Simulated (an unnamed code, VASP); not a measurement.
# SiO2: VASP beside the unnamed code

```
CELL_PARAMETERS angstrom
7.16000 0.00000 0.00000
0.00000 7.16000 0.00000
0.00000 0.00000 7.37480
ATOMIC_POSITIONS crystal
Si 0.27880 0.26993 0.27760
Si 0.22120 0.73007 0.77760
Si 0.77880 0.23007 0.72240
Si 0.72120 0.76993 0.22240
Si 0.00951 0.02290 0.02166
Si 0.49049 0.97710 0.52166
Si 0.50951 0.47710 0.97834
Si 0.99049 0.52290 0.47834
O 0.13546 0.14241 0.16179
O 0.36454 0.85759 0.66179
O 0.63546 0.35759 0.83821
O 0.86454 0.64241 0.33821
O 0.63117 0.65060 0.05679
O 0.86883 0.34940 0.55679
O 0.13117 0.84940 0.94321
O 0.36883 0.15060 0.44321
O 0.05507 0.65579 0.64582
O 0.55507 0.84421 0.35418
O 0.94493 0.15579 0.85418
O 0.44493 0.34421 0.14582
O 0.67141 0.05254 0.63298
O 0.32859 0.55254 0.86702
O 0.82859 0.94746 0.13298
O 0.17141 0.44746 0.36702
```

Change from the starting cell: z stretched by +3 %, ions relaxed.

Alike in both runs: functional PBE; k mesh 4 × 4 × 4; occupations fermi-dirac, width 0.02 eV; no spin polarisation.

The unnamed code relaxed the structure, and its values are those at the end. VASP's run is a single point on that final structure, the one shown.

|  | VASP | unnamed code |
| --- | --- | --- |
| version | VASP 6.6.1 | unnamed code |
| potentials or method | VASP PAW PBE potentials, release 64 (Si, O) | plane-wave PAW, scalar-relativistic |
| plane-wave cutoff (eV) | 520 | 420 |
| valence electrons in the cell | 128 | 128 |

|  | VASP | unnamed code | unnamed code less VASP |
| --- | --- | --- | --- |
| gap on the k mesh at the Fermi level (eV) | 5.56 | 5.56 | +0.002 |
| pressure (GPa) | -0.1 | -0.1 | -0.06 |
| rms of the force components (eV/Å) | 0.012 | 0.006 | -0.0058 |

The functional is the same, so the differences come from potentials, cutoffs and numerics. The unnamed code's warnings: stress scf threshold loose.

Time and hardware:

- unnamed code: 43 s of wall time on 4 threads of an Intel Xeon 6975P-C (Granite Rapids), started by `dft run input.yaml --threads 4 --pin off --max-ram 8192MiB --backend cpu --events-out ev --progress --plain --runs-dir out`.

Each time is that of a single run on a shared host, so it is rough. The unnamed code's time covers its whole relaxation, of 4 steps. The unnamed code was a development build.
